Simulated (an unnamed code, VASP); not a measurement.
Two plane-wave programs on BiSe4

The input INCAR:

```
SYSTEM = BiSe4
PREC = Accurate
ENCUT = 600
EDIFF = 1E-6
ISMEAR = 0
SIGMA = 0.1
LREAL = .False.
LASPH = .True.
NELM = 100
ALGO = Normal
ISIF = 3
LWAVE = .False.
LCHARG = .False.
GGA = PE
IBRION = 2
NSW = 90
EDIFFG = -0.04
```

The input KPOINTS:

```
Automatic mesh
0
Gamma
  4 4 4
  0 0 0
```

Contents of POSCAR:

```
BiSe4
1.0
    5.6126582200      0.0000000000      0.0000000000
    0.0000000000      5.6126582200      0.0000000000
    0.0000000000      0.0000000000      5.6126582200
Bi Se
1 4
Direct
    0.0000000000      0.0000000000      0.0000000000
    0.2437810800      0.7562189200      0.7562189200
    0.7562189200      0.2437810800      0.7562189200
    0.7562189200      0.7562189200      0.2437810800
    0.2437810800      0.2437810800      0.2437810800
```

Input for the unnamed code:

```yaml
crystal:
  lattice:
    - [5.61265822, 0.0, 0.0]
    - [0.0, 5.61265822, 0.0]
    - [0.0, 0.0, 5.61265822]
  atoms:
    - { symbol: Bi, position: [0.0, 0.0, 0.0] }
    - { symbol: Se, position: [0.24378108, 0.75621892, 0.75621892] }
    - { symbol: Se, position: [0.75621892, 0.24378108, 0.75621892] }
    - { symbol: Se, position: [0.75621892, 0.75621892, 0.24378108] }
    - { symbol: Se, position: [0.24378108, 0.24378108, 0.24378108] }
basis:
  ecutwfc: 420
kpoints:
  mp_grid: { grid: [4, 4, 4] }
hamiltonian:
  xc: pbe
scf:
  occupations: { method: gaussian, width: 0.1 }
  lower_state_search: "off"
output:
  forces: true
  stress: true
  eigenvalues: true
relax:
  adjacent_minimum: "off"
  f_tol: 0.04
  max_steps: 70
  cell: { stress_tol: 0.4 }
```

Change from the starting cell: species swapped into the SnI4 type (P-43m, No. 215).

Alike in both runs: task relaxation of cell and atoms; functional PBE; k mesh 4 × 4 × 4; occupations gaussian, width 0.1 eV; no spin polarisation.

```csv
,VASP,unnamed code
version,VASP 6.6.1,unnamed code
potentials or method,"VASP PAW PBE potentials, release 64 (Bi_d, Se), cutoff 600 eV","scalar-relativistic, plane waves, PAW"
valence electrons in the cell,39,79
```

VASP gave:

```
gap on the k mesh at the Fermi level, each at its own relaxed structure (eV) : none
relaxed volume (Å³/atom)                                                     : 28.28
relaxed cell length with the largest relative difference (Å)                 : 5.210
```

What did the unnamed code give for the same quantities?

gap on the k mesh at the Fermi level, each at its own relaxed structure (eV): none; relaxed volume (Å³/atom): 28.34; relaxed cell length with the largest relative difference (Å): 5.214.

A gap of «none» marks a metal or a gap that the smearing closes. VASP's potentials hold 39 valence electrons a cell and the unnamed code's 79, so a difference there can come from the potentials and not from the codes.

Spin-orbit coupling is off throughout. Noted on VASP's run: the volume moved by over 15 %.

How long it took:

|  | unnamed code | VASP |
| --- | --- | --- |
| wall time | 125 s | not given |
| run on | 1 thread | 1 core |
| processor | Intel Xeon at 2.5 GHz (Skylake/Cascade Lake) | Intel Xeon 6975P-C (Granite Rapids) |
| launch command | `dft run input.yaml --threads 1 --pin off --max-ram 2560MiB --backend cpu --events-out ev --progress --plain --runs-dir out` | `mpirun -np 1 vasp_std > vasp.out` |

Each run was timed once on a shared host, so it is rough. The unnamed code's time covers its whole relaxation, of 9 steps. The unnamed code was a development build.
